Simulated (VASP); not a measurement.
# ZnS (F-43m) in VASP: a series of runs, part 2 of 2

VASP 6.6.1. Earlier steps stand in the parts before.

**3. Single point, LDA**

This run uses another cell than the first one, of 18.57 Å³/atom.

Input file INCAR:

```
SYSTEM = ZnS
PREC     = Accurate       ! precision mode
ENCUT    = 500            ! plane-wave cutoff, eV
EDIFF    = 1E-6           ! SCF threshold, eV
ISMEAR   = 0              ! smearing method
SIGMA    = 0.02           ! smearing width, eV
LREAL    = .False.        ! projectors in reciprocal space
LASPH    = .True.         ! aspherical terms in the spheres
NELM     = 120            ! most SCF steps
ALGO     = Normal         ! electronic algorithm
ISIF     = 2              ! what is computed and relaxed
LWAVE    = .False.        ! write WAVECAR
LCHARG   = .False.        ! write CHGCAR
GGA      = CA             ! functional
NBANDS   = 16             ! bands
GGA_COMPAT= .False.
```

Input file KPOINTS:

```
regular mesh
0
Gamma
  8 8 8
  0 0 0
```

Input file POSCAR:

```
ZnS
1.0
    0.0000000000      2.6482108251      2.6482108251
    2.6482108251      0.0000000000      2.6482108251
    2.6482108251      2.6482108251      0.0000000000
Zn S
1 1
Direct
    0.0000000000      0.0000000000      0.0000000000
    0.7500000000      0.7500000000      0.7500000000
```

Potentials or basis: VASP PAW LDA potentials, release 64 (Zn, S).

On the command line:

```console
> cat potpaw_LDA.64/Zn/POTCAR potpaw_LDA.64/S/POTCAR > POTCAR
> mpirun -np 1 vasp_std > vasp.out
```

OUTCAR:

```text
SYSTEM = ZnS
   PREC = Accurate
   ENCUT = 500
   EDIFF = 1E-6
   ISMEAR = 0
   LREAL = .False.
   LASPH = .True.
   NELM = 120
   ISIF = 2
   GGA = CA

 ion  position               nearest neighbor table
   1  0.000  0.000  0.000-   2 2.29   2 2.29   2 2.29   2 2.29
   2  0.750  0.750  0.750-   1 2.29   1 2.29   1 2.29   1 2.29

  LATTYP: Found a face centered cubic cell.
 ALAT       =     5.2964216502

  Lattice vectors:

 A1 = (   0.0000000000,   2.6482108251,   2.6482108251)
 A2 = (   2.6482108251,   0.0000000000,   2.6482108251)
 A3 = (   2.6482108251,   2.6482108251,   0.0000000000)

Analysis of symmetry for initial positions (statically):
=====================================================================
 Subroutine PRICEL returns:
 Original cell was already a primitive cell.

 Routine SETGRP: Setting up the symmetry group for a
 face centered cubic supercell.

 Subroutine GETGRP returns: Found 24 space group operations
 (whereof 24 operations were pure point group operations)
 out of a pool of 48 trial point group operations.

The static configuration has the point symmetry T_d .

Analysis of symmetry for dynamics (positions and initial velocities):
=====================================================================
 Subroutine PRICEL returns:
 Original cell was already a primitive cell.

 Routine SETGRP: Setting up the symmetry group for a
 face centered cubic supercell.

 Subroutine GETGRP returns: Found 24 space group operations
 (whereof 24 operations were pure point group operations)
 out of a pool of 48 trial point group operations.

The dynamic configuration has the point symmetry T_d .

 Subroutine INISYM returns: Found 24 space group operations
 (whereof 24 operations are pure point group operations),
 and found     1 'primitive' translations

----------------------------------------------------------------------------------------

                                     Primitive cell

  volume of cell :      37.1439
[... 108 lines left out ...]
     AMIX     =   0.40;   BMIX     =  1.00
     AMIX_MAG =   1.60;   BMIX_MAG =  1.00
  volume/ion in A,a.u.               =      18.57       125.33
  Fermi-wavevector in a.u.,A,eV,Ry     =   1.285888  2.429976 22.497338  1.653508
  Thomas-Fermi vector in A             =   2.417995
   LORBIT       =      0    0 simple, 1 ext, 2 COOP (PROOUT), +10 PAW based schemes
   GGA     = CA    functional components
   LHFCALC =     F    Hartree Fock is set to
   AEXX    =    0.0000 exact exchange contribution
   IVDW    =     0    specifies the selected vdW correction
   LEPSILON=     F    determine dielectric tensor
   LRPA    =     F    only Hartree local field effects (RPA)
 non-spin polarized calculation
 Gauss-broadening in eV      SIGMA  =   0.02
  energy-cutoff  :      500.00
  volume of cell :       37.14
 maximum number of plane-waves:       960
   NGX = 13   NGY = 13   NGZ = 13

 number of electron      18.0000014 magnetization

 Free energy of the ion-electron system (eV)
  ---------------------------------------------------
  ext. energy  EPLUGINS =         0.00000000
  ---------------------------------------------------
  free energy    TOTEN  =        -8.20737634 eV

  energy without entropy =       -8.20737634  energy(sigma->0) =       -8.20737634

 E-fermi :   2.6276     XC(G=0): -10.3173

 val. band max:        2.5158617417   @ k =   0.0000   0.0000   0.0000
 cond. band min:       4.6768744666   @ k =   0.0000   0.0000   0.0000
 fundamental gap:      2.1610127249
 Fermi energy:         2.6275755165

 k-point     1 :       0.0000    0.0000    0.0000
  band No.  band energies     occupation
      1     -11.0334      2.00000
      2      -4.2420      2.00000
      3      -4.2420      2.00000
      4      -4.2420      2.00000
      5      -3.6886      2.00000
      6      -3.6886      2.00000
[... 433 lines left out ...]
      3      -4.0400      2.00000
      4      -3.7624      2.00000
      5      -3.6752      2.00000
      6      -3.3763      2.00000
[... 8 lines left out ...]
     15      16.0552      0.00000
     16      16.9781      0.00000

 [... further k-points ...]

------------------------ aborting loop because EDIFF is reached ----------------------------------------

  FORCE on cell =-STRESS in cart. coord.  units (eV):
  Direction    XX          YY          ZZ          XY          YZ          ZX
  --------------------------------------------------------------------------------------
  -------------------------------------------------------------------------------------
  Total        0.0566463      0.0566463      0.0566463      0.0000000      0.0000000      0.0000000
  in kB        2.4433997      2.4433997      2.4433997      0.0000000      0.0000000      0.0000000
  external PRESSURE =       2.4433997 kB  Pullay stress =       0.0000000 kB

 VOLUME and BASIS-vectors are now :
 -----------------------------------------------------------------------------
  energy-cutoff  :      500.00
  volume of cell :       37.14
      direct lattice vectors                 reciprocal lattice vectors
     0.000000000  2.648210825  2.648210825    -0.188806720  0.188806720  0.188806720
     2.648210825  0.000000000  2.648210825     0.188806720 -0.188806720  0.188806720
     2.648210825  2.648210825  0.000000000     0.188806720  0.188806720 -0.188806720

 POSITION                                       TOTAL-FORCE (eV/Angst)
 -----------------------------------------------------------------------------------
      0.00000      0.00000      0.00000         0.000000      0.000000     -0.000000
      3.97232      3.97232      3.97232        -0.000000     -0.000000      0.000000
 -----------------------------------------------------------------------------------
    total drift:                               -0.000001     -0.000001     -0.000001

  FREE ENERGIE OF THE ION-ELECTRON SYSTEM (eV)
  ---------------------------------------------------
  free  energy   TOTEN  =        -8.2073763423 eV

  energy  without entropy=       -8.2073763423  energy(sigma->0) =       -8.20737634
```

OSZICAR:

```text
N       E                     dE             d eps       ncg     rms          rms(c)
DAV:   1     0.870881107015E+02    0.87088E+02   -0.87359E+03   928   0.133E+03
DAV:   2    -0.285917340953E+01   -0.89947E+02   -0.83947E+02  1008   0.259E+02
DAV:   3    -0.858732103344E+01   -0.57281E+01   -0.57059E+01  1152   0.651E+01
DAV:   4    -0.864515196771E+01   -0.57831E-01   -0.57819E-01  1152   0.679E+00
DAV:   5    -0.864579968029E+01   -0.64771E-03   -0.64770E-03  1184   0.692E-01    0.768E+00
DAV:   6    -0.824461718485E+01    0.40118E+00   -0.75249E-01  1360   0.317E+01    0.591E+00
DAV:   7    -0.821418842172E+01    0.30429E-01   -0.23433E-01  1176   0.502E+00    0.278E+00
DAV:   8    -0.820791625035E+01    0.62722E-02   -0.55783E-03  1352   0.132E+00    0.609E-01
DAV:   9    -0.820736593912E+01    0.55031E-03   -0.12084E-03  1144   0.256E-01    0.810E-02
DAV:  10    -0.820738073955E+01   -0.14800E-04   -0.10154E-04  1160   0.916E-02    0.305E-02
DAV:  11    -0.820737621409E+01    0.45255E-05   -0.13314E-05  1424   0.719E-02    0.548E-03
DAV:  12    -0.820737634230E+01   -0.12821E-06   -0.14173E-06   816   0.107E-02
   1 F= -.82073763E+01 E0= -.82073763E+01  d E =-.186343E-17
```

Run time: 9.5 s. Hardware: 1 thread of Intel Xeon 8481C, shared host; peak memory 0.14 GiB.

Results:

* Free energy: -8.2074 eV
* Pressure: 0.2 GPa
* Band gap on the k mesh: 2.16 eV
